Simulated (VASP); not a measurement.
A run of VASP 6.6.1 is set up as follows.

Contents of INCAR:

```
SYSTEM = KZnI3
PREC = Accurate
ENCUT = 520
EDIFF = 1E-6
ISMEAR = 0
SIGMA = 0.02
LREAL = .FALSE.
LASPH = .TRUE.
NELM = 100
ALGO = Normal
ISIF = 2
LWAVE = .FALSE.
LCHARG = .FALSE.
GGA = PE
NBANDS = 29
```

Contents of KPOINTS:

```
Automatic mesh
0
G
  6 6 6
  0 0 0
```

The input POSCAR:

```
KZnI3
1.0
    4.0248000021      2.3237193646      4.8799027579
   -4.0248000021      2.3237193646      4.8799027579
    0.0000000000     -4.6474387293      4.8799027578
K Zn I
1 1 3
Direct
   -0.0056014691     -0.0056014691     -0.0056014691
    0.4937470134      0.4937470134      0.4937470134
    0.4950798876      0.8092927112      0.1763818470
    0.1763818470      0.4950798876      0.8092927112
    0.8092927112      0.1763818470      0.4950798876
```

Potentials or basis: VASP PAW PBE potentials, release 64 (K_sv, Zn, I).

Command:

```console
$ cat potpaw_PBE.64/K_sv/POTCAR potpaw_PBE.64/Zn/POTCAR potpaw_PBE.64/I/POTCAR > POTCAR
$ mpirun -np 1 vasp_std > vasp.out
```

**Question.** Estimate the band gap on the k mesh.

**Answer.** 3.22 eV (least direct gap 3.32 eV).

**Question.** Estimate the largest force.

**Answer.** 0.006 eV/Å.

**Question.** Estimate the pressure.

**Answer.** -0.1 GPa.

Forces in eV/Å, atoms in the order of the input:
```
K    0.000  0.000  0.000
Zn   0.000  0.000 -0.002
I   -0.003  0.005  0.001
I   -0.003 -0.005  0.001
I    0.006  0.000  0.001
```

Caveat: spin-orbit coupling is left out, which moves the levels of the heavy elements. A k mesh can miss the band edges.

Timing: the PBE single point behind this (5 atoms in its input) took 2.6 min (wall time) on one MPI rank of Intel Xeon 6975P-C (Granite Rapids). The host was shared, so the time is rough.
